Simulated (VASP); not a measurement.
Set up this calculation in VASP 6.6.1, as the native input.

* Task: single point
* Functional: PBE
* Dispersion: D3(BJ)
* Potentials or basis: VASP PAW PBE potentials, release 64 (Mo_sv, S)
* Cutoff: 400 eV
* k mesh: 9 × 9 × 1
* Occupations: gaussian, width 0.05 eV
* Spin: no spin polarisation
* Dipole correction: yes
* Further INCAR settings: ALGO = Normal; EDIFF = 1e-06; NBANDS = 35; NELMDL = -8

The structure of MoS2 lies in POSCAR:

```
MoS2
1.0
    3.1540370666      0.0000000000      0.0000000000
   -1.5770185333      2.7314762241      0.0000000000
    0.0000000000      0.0000000000     23.7698267392
Mo S
2 4
Direct
    0.0000000000      0.0000000000      0.2552587678
    0.0000000000      0.0000000000      0.5613154105
    0.3333333333      0.6666666667      0.3212018940
    0.3333333333      0.6666666667      0.1893156416
    0.3333333333      0.6666666667      0.6272585367
    0.3333333333      0.6666666667      0.4953722843
```

These files were run (other wordings do the same):

INCAR

```
SYSTEM = MoS2
PREC     = Accurate       ! precision mode
ENCUT    = 400            ! plane-wave cutoff, eV
EDIFF    = 1E-6           ! SCF threshold, eV
ISMEAR   = 0              ! smearing method
SIGMA    = 0.05           ! smearing width, eV
LREAL    = .FALSE.        ! projectors in reciprocal space
LASPH    = .TRUE.         ! aspherical terms in the spheres
NELM     = 120            ! most SCF steps
ALGO     = Normal         ! electronic algorithm
ISIF     = 2              ! what is computed and relaxed
LWAVE    = .FALSE.        ! write WAVECAR
LCHARG   = .FALSE.        ! write CHGCAR
LDIPOL   = .TRUE.       
IDIPOL   = 3            
DIPOL    = 0.5 0.5 0.408
GGA      = PE             ! functional
IVDW     = 12             ! dispersion correction
NBANDS   = 35             ! bands
GGA_COMPAT= .FALSE.      
NELMDL   = -8
```

KPOINTS

```
regular mesh
0
G
  9 9 1
  0 0 0
```

Potentials or basis: VASP PAW PBE potentials, release 64 (Mo_sv, S).

Command:

```console
$ cat potpaw_PBE.64/Mo_sv/POTCAR potpaw_PBE.64/S/POTCAR > POTCAR
$ mpirun -np 1 vasp_std > vasp.out
```

Results of the run:

The largest force is 0.042 eV/Å, the band gap on the k mesh is 1.73 eV (least direct gap 1.77 eV) and the dispersion energy per atom is -0.344 eV.

Wall time 110 s on 1 thread of Intel(R) Xeon(R) Processor (Emerald Rapids), on a shared host, peak memory 0.29 GiB.
